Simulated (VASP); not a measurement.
# La3AlP (Pm-3m) in VASP: notebook

The runs below take La3AlP through single point, with LDA.

All numbers are computed with VASP 6.6.1; they aren't measurements. Logs are shortened: lines on timing, memory, paths and dates and some standing lists are left out, and cuts for length are marked.

### Step 1. The cell of the first run

The structure is cubic, space group Pm-3m (No. 221). The conventional cell has a = 5.462 Å, b = 5.462 Å, c = 5.462 Å, α = 90.00°, β = 90.00°, γ = 90.00°. Al (site symmetry m-3m) has 12 La at 3.86 Å and 8 P at 4.73 Å within 5.1 Å. Within 3.6 Å of P (site symmetry m-3m) lie 6 La at 2.73 Å. La (site symmetry 4/mmm) has 2 P at 2.73 Å within 3.6 Å.

### Step 2. Single point, LDA

Contents of INCAR:

```
PREC = Accurate
ENCUT = 520
EDIFF = 1E-6
ISMEAR = 0
SIGMA = 0.05
LREAL = False
LASPH = True
NELM = 80
ALGO = Normal
ISIF = 2
LWAVE = False
LCHARG = False
GGA = CA
NBANDS = 28
```

Contents of KPOINTS:

```
Automatic mesh
0
Gamma
  5 5 5
```

Contents of POSCAR:

```
La3AlP
1.0
    5.4616946101      0.0000000000      0.0000000000
    0.0000000000      5.4616946101      0.0000000000
    0.0000000000      0.0000000000      5.4616946101
Al P La
1 1 3
Direct
    0.0000000000      0.0000000000      0.0000000000
    0.5000000000      0.5000000000      0.5000000000
    0.5000000000      0.5000000000      0.0000000000
    0.0000000000      0.5000000000      0.5000000000
    0.5000000000      0.0000000000      0.5000000000
```

Potentials or basis: VASP PAW LDA potentials, release 64 (Al, P, La).

Launch:

```console
> cat potpaw_LDA.64/Al/POTCAR potpaw_LDA.64/P/POTCAR potpaw_LDA.64/La/POTCAR > POTCAR
> mpirun -np 1 vasp_std > vasp.out
```

OUTCAR:

```text
PREC = Accurate
   ENCUT = 520
   EDIFF = 1E-6
   ISMEAR = 0
   LREAL = False
   LASPH = True
   NELM = 80
   ISIF = 2
   GGA = CA

 ion  position               nearest neighbor table
   1  0.000  0.000  0.000-
   2  0.500  0.500  0.500-   3 2.73   4 2.73   5 2.73   3 2.73   5 2.73   4 2.73
   3  0.500  0.500  0.000-   2 2.73   2 2.73
   4  0.000  0.500  0.500-   2 2.73   2 2.73
   5  0.500  0.000  0.500-   2 2.73   2 2.73

  LATTYP: Found a simple cubic cell.
 ALAT       =     5.4616946101

  Lattice vectors:

 A1 = (   5.4616946101,   0.0000000000,   0.0000000000)
 A2 = (   0.0000000000,   5.4616946101,   0.0000000000)
 A3 = (   0.0000000000,   0.0000000000,   5.4616946101)

Analysis of symmetry for initial positions (statically):
=====================================================================
 Subroutine PRICEL returns:
 Original cell was already a primitive cell.

 Routine SETGRP: Setting up the symmetry group for a
 simple cubic supercell.

 Subroutine GETGRP returns: Found 48 space group operations
 (whereof 48 operations were pure point group operations)
 out of a pool of 48 trial point group operations.

The static configuration has the point symmetry O_h .

Analysis of symmetry for dynamics (positions and initial velocities):
=====================================================================
 Subroutine PRICEL returns:
 Original cell was already a primitive cell.

 Routine SETGRP: Setting up the symmetry group for a
 simple cubic supercell.

 Subroutine GETGRP returns: Found 48 space group operations
 (whereof 48 operations were pure point group operations)
 out of a pool of 48 trial point group operations.

The dynamic configuration has the point symmetry O_h .

 Subroutine INISYM returns: Found 48 space group operations
 (whereof 48 operations are pure point group operations),
 and found     1 'primitive' translations

----------------------------------------------------------------------------------------

                                     Primitive cell

  volume of cell :     162.9229

  direct lattice vectors                    reciprocal lattice vectors
     5.461694610  0.000000000  0.000000000     0.183093357  0.000000000  0.000000000
     0.000000000  5.461694610  0.000000000     0.000000000  0.183093357  0.000000000
     0.000000000  0.000000000  5.461694610     0.000000000  0.000000000  0.183093357

  length of vectors
     5.461694610  5.461694610  5.461694610     0.183093357  0.183093357  0.183093357

  position of ions in fractional coordinates (direct lattice)
     0.000000000  0.000000000  0.000000000
     0.500000000  0.500000000  0.500000000
     0.500000000  0.500000000  0.000000000
     0.000000000  0.500000000  0.500000000
     0.500000000  0.000000000  0.500000000

  ion indices of the primitive-cell ions
   primitive index   ion index
                 1           1
                 2           2
                 3           3
                 4           4
                 5           5

----------------------------------------------------------------------------------------

 KPOINTS: Automatic mesh

Automatic generation of k-mesh.
 Grid dimensions read from file:
 generate k-points for:    5    5    5

 Generating k-lattice:

  Cartesian coordinates                     Fractional coordinates (reciprocal lattice)
     0.036618671  0.000000000  0.000000000     0.200000000  0.000000000  0.000000000
     0.000000000  0.036618671  0.000000000     0.000000000  0.200000000  0.000000000
     0.000000000  0.000000000  0.036618671     0.000000000  0.000000000  0.200000000

  Length of vectors
     0.036618671  0.036618671  0.036618671

  Shift w.r.t. Gamma in fractional coordinates (k-lattice)
     0.000000000  0.000000000  0.000000000

 Subroutine IBZKPT returns following result:
 ===========================================

 Found     10 irreducible k-points:

 Following reciprocal coordinates:
            Coordinates               Weight
  0.000000  0.000000  0.000000      1.000000
  0.200000  0.000000  0.000000      6.000000
  0.400000  0.000000  0.000000      6.000000
  0.200000  0.200000  0.000000     12.000000
  0.400000  0.200000  0.000000     24.000000
  0.400000  0.400000  0.000000     12.000000
  0.200000  0.200000  0.200000      8.000000
  0.400000  0.200000  0.200000     24.000000
  0.400000  0.400000  0.200000     24.000000
  0.400000  0.400000  0.400000      8.000000
   k-points           NKPTS =     10   k-points in BZ     NKDIM =     10   number of bands    NBANDS=     28
   number of dos      NEDOS =    301   number of ions     NIONS =      5
   total plane-waves  NPLWV =  74088
   dimension x,y,z NGX =    42 NGY =   42 NGZ =   42
   dimension x,y,z NGXF=    84 NGYF=   84 NGZF=   84
   ions per type =               1   1   3
   NGX,Y,Z   is equivalent  to a cutoff of  12.78, 12.78, 12.78 a.u.
   NGXF,Y,Z  is equivalent  to a cutoff of  25.57, 25.57, 25.57 a.u.
 SYSTEM =  unknown system
   PREC   = accura    normal or accurate (medium, high low for compatibility)
   ISTART =      0    job   : 0-new  1-cont  2-samecut
   ICHARG =      2    charge: 1-file 2-atom 10-const
   ISPIN  =      1    spin polarized calculation?
   LNONCOLLINEAR =      F non collinear calculations
   LSORBIT =      F    spin-orbit coupling
   LASPH  =      T    aspherical Exc in radial PAW
   ENCUT  =  520.0 eV  38.22 Ry    6.18 a.u.  10.16 10.16 10.16*2*pi/ulx,y,z
   NELM   =     80;   NELMIN=  2; NELMDL= -5     # of ELM steps
   EDIFF  = 0.1E-05   stopping-criterion for ELM
   LREAL  =      F    real-space projection
[... 7 lines left out ...]
   TEBEG  =    0.0;   TEEND  =   0.0 temperature during run
   PSTRESS=    0.0 pullay stress
   NELECT =      41.0000    total number of electrons
   NUPDOWN=      -1.0000    fix difference up-down
   EMIN   =  10.00;   EMAX   =-10.00  energy-range for DOS
   EFERMI =   0.00;   METHOD = LEGACY
   ISMEAR =     0;   SIGMA  =   0.05  broadening in eV -4-tet -1-fermi 0-gaus
   EFERMI_NEDOS =   21; number of points for ismear=-14 and -15
   IALGO  =     38    algorithm
   IMIX   =      4    mixing-type and parameters
     AMIX     =   0.40;   BMIX     =  1.00
     AMIX_MAG =   1.60;   BMIX_MAG =  1.00
  volume/ion in A,a.u.               =      32.58       219.89
  Fermi-wavevector in a.u.,A,eV,Ry     =   1.033575  1.953174 14.534798  1.068277
  Thomas-Fermi vector in A             =   2.167828
   LORBIT       =      0    0 simple, 1 ext, 2 COOP (PROOUT), +10 PAW based schemes
   GGA     = CA    functional components
   LHFCALC =     F    Hartree Fock is set to
   AEXX    =    0.0000 exact exchange contribution
   IVDW    =     0    specifies the selected vdW correction
   LEPSILON=     F    determine dielectric tensor
   LRPA    =     F    only Hartree local field effects (RPA)
 non-spin polarized calculation
 Gauss-broadening in eV      SIGMA  =   0.05
  energy-cutoff  :      520.00
  volume of cell :      162.92
 maximum number of plane-waves:      4412
 NGX is ok and might be reduce to    42

 number of electron      41.0000009 magnetization

 Free energy of the ion-electron system (eV)
  ---------------------------------------------------
  ext. energy  EPLUGINS =         0.00000000
  ---------------------------------------------------
  free energy    TOTEN  =       -29.22068773 eV

  energy without entropy =      -29.21593056  energy(sigma->0) =      -29.21830914

 E-fermi :   6.0529     XC(G=0):  -9.3555

 val. band max:        6.0304319040   @ k =   0.2000   0.2000   0.0000
 cond. band min:       6.1632358576   @ k =   0.4000   0.4000   0.4000
 fundamental gap:      0.1328039536
 Fermi energy:         6.0529070916

 k-point     1 :       0.0000    0.0000    0.0000
  band No.  band energies     occupation
      1     -26.3724      2.00000
      2     -26.2136      2.00000
      3     -26.2136      2.00000
      4     -10.6313      2.00000
      5     -10.6313      2.00000
      6     -10.6313      2.00000
[... 20 lines left out ...]
     27       8.0731      0.00000
     28       8.0953      0.00000

 k-point     2 :       0.2000    0.0000    0.0000
  band No.  band energies     occupation
      1     -26.3591      2.00000
      2     -26.2267      2.00000
      3     -26.2135      2.00000
      4     -10.6074      2.00000
      5     -10.5948      2.00000
      6     -10.5948      2.00000
[... 20 lines left out ...]
     27       8.0537      0.00000
     28       8.0700      0.00000

 k-point     3 :       0.4000    0.0000    0.0000
  band No.  band energies     occupation
      1     -26.3284      2.00000
      2     -26.2570      2.00000
      3     -26.2133      2.00000
      4     -10.5458      2.00000
      5     -10.5236      2.00000
      6     -10.5236      2.00000
[... 20 lines left out ...]
     27       7.8872      0.00000
     28       7.8991      0.00000

 k-point     4 :       0.2000    0.2000    0.0000
  band No.  band energies     occupation
      1     -26.3468      2.00000
      2     -26.2315      2.00000
      3     -26.2206      2.00000
      4     -10.7420      2.00000
      5     -10.5567      2.00000
      6     -10.4258      2.00000
[... 20 lines left out ...]
     27       8.0570      0.00000
     28       8.0960      0.00000

 k-point     5 :       0.4000    0.2000    0.0000
  band No.  band energies     occupation
      1     -26.3179      2.00000
      2     -26.2571      2.00000
      3     -26.2231      2.00000
      4     -10.8197      2.00000
      5     -10.4812      2.00000
      6     -10.2659      2.00000
[... 20 lines left out ...]
     27       7.8701      0.00000
     28       7.9663      0.00000

 k-point     6 :       0.4000    0.4000    0.0000
  band No.  band energies     occupation
      1     -26.2918      2.00000
      2     -26.2600      2.00000
      3     -26.2450      2.00000
      4     -11.0034      2.00000
      5     -10.3916      2.00000
      6     -10.3320      2.00000
[... 20 lines left out ...]
     27       7.8748      0.00000
     28       7.9645      0.00000

 k-point     7 :       0.2000    0.2000    0.2000
  band No.  band energies     occupation
      1     -26.3355      2.00000
      2     -26.2313      2.00000
      3     -26.2313      2.00000
      4     -10.8871      2.00000
      5     -10.3950      2.00000
      6     -10.3950      2.00000
[... 20 lines left out ...]
     27       8.0344      0.00000
     28       8.0733      0.00000

 k-point     8 :       0.4000    0.2000    0.2000
  band No.  band energies     occupation
      1     -26.3089      2.00000
      2     -26.2571      2.00000
      3     -26.2311      2.00000
      4     -11.0153      2.00000
      5     -10.3171      2.00000
      6     -10.2552      2.00000
[... 20 lines left out ...]
     27       7.8252      0.00000
     28       8.0015      0.00000

 k-point     9 :       0.4000    0.4000    0.2000
  band No.  band energies     occupation
      1     -26.2869      2.00000
      2     -26.2598      2.00000
      3     -26.2490      2.00000
      4     -11.2044      2.00000
      5     -10.3317      2.00000
      6     -10.2362      2.00000
[... 20 lines left out ...]
     27       7.9015      0.00000
     28       7.9517      0.00000

 k-point    10 :       0.4000    0.4000    0.4000
  band No.  band energies     occupation
      1     -26.2749      2.00000
      2     -26.2596      2.00000
      3     -26.2596      2.00000
      4     -11.4168      2.00000
      5     -10.3337      2.00000
      6     -10.3246      2.00000
[... 20 lines left out ...]
     27       7.9306      0.00000
     28       7.9900      0.00000

------------------------ aborting loop because EDIFF is reached ----------------------------------------

  FORCE on cell =-STRESS in cart. coord.  units (eV):
  Direction    XX          YY          ZZ          XY          YZ          ZX
  --------------------------------------------------------------------------------------
  -------------------------------------------------------------------------------------
  Total       -0.0460824     -0.0460824     -0.0460824      0.0000000     -0.0000000      0.0000000
  in kB       -0.4531728     -0.4531728     -0.4531728      0.0000000     -0.0000000      0.0000000
  external PRESSURE =      -0.4531728 kB  Pullay stress =       0.0000000 kB

 VOLUME and BASIS-vectors are now :
 -----------------------------------------------------------------------------
  energy-cutoff  :      520.00
  volume of cell :      162.92
      direct lattice vectors                 reciprocal lattice vectors
     5.461694610  0.000000000  0.000000000     0.183093357  0.000000000  0.000000000
     0.000000000  5.461694610  0.000000000     0.000000000  0.183093357  0.000000000
     0.000000000  0.000000000  5.461694610     0.000000000  0.000000000  0.183093357

 POSITION                                       TOTAL-FORCE (eV/Angst)
 -----------------------------------------------------------------------------------
      0.00000      0.00000      0.00000         0.000000      0.000000      0.000000
      2.73085      2.73085      2.73085         0.000000      0.000000      0.000000
      2.73085      2.73085      0.00000         0.000000      0.000000      0.000000
      0.00000      2.73085      2.73085         0.000000      0.000000      0.000000
      2.73085      0.00000      2.73085         0.000000      0.000000      0.000000
 -----------------------------------------------------------------------------------
    total drift:                                0.000000     -0.000000      0.000000

  FREE ENERGIE OF THE ION-ELECTRON SYSTEM (eV)
  ---------------------------------------------------
  free  energy   TOTEN  =       -29.2206877322 eV

  energy  without entropy=      -29.2159305556  energy(sigma->0) =      -29.21830914
```

It took 48 s on 1 thread of AMD EPYC 7R43 (Zen 3), shared host; peak memory 0.21 GiB.

Results:

* Free energy: -29.2207 eV
* Pressure: 0.0 GPa
* Band gap on the k mesh: zero (an odd number of electrons rules out a gap without spin polarisation)

Levels at points of the mesh, in eV from the Fermi level:
```tsv
k point	band 17	band 18	band 19	band 20	band 21	band 22	band 23	band 24	band 25	band 26
(0.00, 0.00, 0.00)	-0.79	-0.75	-0.75	-0.75	-0.35	-0.35	0.98	0.98	0.98	1.77
```

Caveat: spin-orbit coupling is left out, which moves the levels of the heavy elements.

### Step 3. Single point, LDA

This run uses another cell than the first one, of 33.07 Å³/atom.

Contents of INCAR:

```
SYSTEM = La3AlP
PREC = Accurate
ENCUT = 520
EDIFF = 1E-7
ISMEAR = 0
SIGMA = 0.05
LREAL = .False.
LASPH = .True.
NELM = 100
ALGO = Normal
ISIF = 2
LWAVE = .False.
LCHARG = .False.
NBANDS = 28
```

Contents of KPOINTS:

```
Automatic mesh
0
Gamma
  5 5 5
  0 0 0
```

Changes to POSCAR since step 2:

```diff
@@ -2,5 +2,5 @@
 1.0
-    5.4616946101      0.0000000000      0.0000000000
-    0.0000000000      5.4616946101      0.0000000000
-    0.0000000000      0.0000000000      5.4616946101
+    5.4888676674      0.0000000000      0.0000000000
+    0.0000000000      5.4888676674      0.0000000000
+    0.0000000000      0.0000000000      5.4888676674
 Al P La
```

Potentials or basis: VASP PAW LDA potentials, release 64 (Al, P, La).

Launch:

```console
> cat potpaw_LDA.64/Al/POTCAR potpaw_LDA.64/P/POTCAR potpaw_LDA.64/La/POTCAR > POTCAR
> mpirun -np 1 vasp_std > vasp.out
```

OUTCAR:

```text
SYSTEM = La3AlP
   PREC = Accurate
   ENCUT = 520
   EDIFF = 1E-7
   ISMEAR = 0
   LREAL = .False.
   LASPH = .True.
   NELM = 100
   ISIF = 2

 ion  position               nearest neighbor table
   1  0.000  0.000  0.000-
   2  0.500  0.500  0.500-   3 2.74   4 2.74   5 2.74   3 2.74   5 2.74   4 2.74
   3  0.500  0.500  0.000-   2 2.74   2 2.74
   4  0.000  0.500  0.500-   2 2.74   2 2.74
[... 497 lines left out ...]
  Direction    XX          YY          ZZ          XY          YZ          ZX
  --------------------------------------------------------------------------------------
  -------------------------------------------------------------------------------------
  Total       -0.8650112     -0.8650112     -0.8650112     -0.0000000     -0.0000000      0.0000000
  in kB       -8.3807718     -8.3807718     -8.3807718     -0.0000000     -0.0000000      0.0000000
  external PRESSURE =      -8.3807718 kB  Pullay stress =       0.0000000 kB

 VOLUME and BASIS-vectors are now :
 -----------------------------------------------------------------------------
  energy-cutoff  :      520.00
  volume of cell :      165.37
      direct lattice vectors                 reciprocal lattice vectors
     5.488867667  0.000000000  0.000000000     0.182186939  0.000000000  0.000000000
     0.000000000  5.488867667  0.000000000     0.000000000  0.182186939  0.000000000
     0.000000000  0.000000000  5.488867667     0.000000000  0.000000000  0.182186939

 POSITION                                       TOTAL-FORCE (eV/Angst)
 -----------------------------------------------------------------------------------
      0.00000      0.00000      0.00000         0.000000      0.000000      0.000000
      2.74443      2.74443      2.74443         0.000000      0.000000      0.000000
      2.74443      2.74443      0.00000         0.000000      0.000000      0.000000
      0.00000      2.74443      2.74443         0.000000      0.000000      0.000000
      2.74443      0.00000      2.74443         0.000000      0.000000      0.000000
 -----------------------------------------------------------------------------------
    total drift:                                0.000000     -0.000000      0.000000

  FREE ENERGIE OF THE ION-ELECTRON SYSTEM (eV)
  ---------------------------------------------------
  free  energy   TOTEN  =       -29.2140490612 eV

  energy  without entropy=      -29.2091808957  energy(sigma->0) =      -29.21161498
```

OSZICAR:

```text
N       E                     dE             d eps       ncg     rms          rms(c)
DAV:   1     0.479612517857E+03    0.47961E+03   -0.13767E+04   560   0.178E+03
DAV:   2     0.679876164497E+02   -0.41162E+03   -0.40268E+03   864   0.359E+02
DAV:   3    -0.202620943798E+02   -0.88250E+02   -0.86809E+02   908   0.195E+02
DAV:   4    -0.301161927372E+02   -0.98541E+01   -0.95537E+01  1036   0.753E+01
DAV:   5    -0.314042478161E+02   -0.12881E+01   -0.12814E+01  1120   0.264E+01    0.764E+00
DAV:   6    -0.292004452675E+02    0.22038E+01   -0.13344E+01  1040   0.161E+01    0.403E+00
DAV:   7    -0.292299619140E+02   -0.29517E-01   -0.12920E+00  1104   0.801E+00    0.278E+00
DAV:   8    -0.292167979363E+02    0.13164E-01   -0.14336E-01  1096   0.278E+00    0.864E-01
DAV:   9    -0.292139492456E+02    0.28487E-02   -0.15980E-02  1112   0.887E-01    0.262E-01
DAV:  10    -0.292140216573E+02   -0.72412E-04   -0.22769E-03  1112   0.312E-01    0.121E-01
DAV:  11    -0.292140479198E+02   -0.26263E-04   -0.39346E-04  1080   0.156E-01    0.221E-02
DAV:  12    -0.292140487747E+02   -0.85499E-06   -0.64551E-05  1096   0.620E-02    0.112E-02
DAV:  13    -0.292140490245E+02   -0.24971E-06   -0.78585E-06  1072   0.201E-02    0.484E-03
DAV:  14    -0.292140490603E+02   -0.35870E-07   -0.12880E-06  1064   0.900E-03    0.355E-03
DAV:  15    -0.292140490612E+02   -0.87812E-09   -0.20528E-07   592   0.349E-03
   1 F= -.29214049E+02 E0= -.29211615E+02  d E =-.486817E-02
```

Run time: 44 s. Hardware: 1 thread of Intel Xeon 8481C, shared host; peak memory 0.24 GiB.

What came out:

```yaml
Free_energy: -29.2140 eV
Pressure: -0.8 GPa
Band_gap_on_the_k_mesh: zero (an odd number of electrons rules out a gap without spin polarisation)
```

Caveat: spin-orbit coupling is left out, which moves the levels of the heavy elements.

(Part 1 of 2 ends here.)

The gap in the log of VASP goes by the Fermi energy; the results here count the filled bands.